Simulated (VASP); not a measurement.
Input of a VASP 6.6.1 run:

INCAR

```
SYSTEM = SiGe
PREC = Accurate ; ENCUT = 520
EDIFF = 1E-6 ; ISMEAR = 0
SIGMA = 0.1 ; LREAL = .FALSE.
LASPH = .TRUE. ; NELM = 100
ALGO = Normal ; ISIF = 2
LWAVE = .FALSE. ; LCHARG = .FALSE.
GGA = PE ; NBANDS = 26
```

File KPOINTS:

```
regular mesh
0
G
  6 6 4
  0 0 0
```

File POSCAR:

```
SiGe
1.0
    4.8938079500      0.0000000000      0.0000000000
   -2.4469039800      4.2381620100      0.0000000000
    0.0000000000      0.0000000000      3.7778843400
Si Ge
2 2
Direct
    0.0000000000      0.0000000000      0.2500000000
    0.0000000000      0.0000000000      0.7500000000
    0.3333333300      0.6666666700      0.2500000000
    0.6666666700      0.3333333300      0.7500000000
```

Potentials or basis: VASP PAW PBE potentials, release 64 (Si, Ge_d).

The run is started by

```bash
$ cat potpaw_PBE.64/Si/POTCAR potpaw_PBE.64/Ge_d/POTCAR > POTCAR
$ mpirun -np 1 vasp_std > vasp.out
```

Question: Predict the band gap on the k mesh.

Answer: Zero (band 18 reaches 6.82 eV, above the bottom of band 19 at 5.62 eV).

Question: Predict the pressure.

Answer: 17.9 GPa.

Stress tensor (GPa, compression positive):
```
-6.75  0.00  0.00
 0.00 -6.75  0.00
 0.00  0.00 67.31
```

Caveat: the k points lie up to 0.42 Å⁻¹ apart.

Run time: the PBE single point behind this (4 atoms in its input) needed 28 s (wall time) on one MPI rank of AMD EPYC 7R13 (Zen 3). The host was shared with other jobs, which can slow a run.
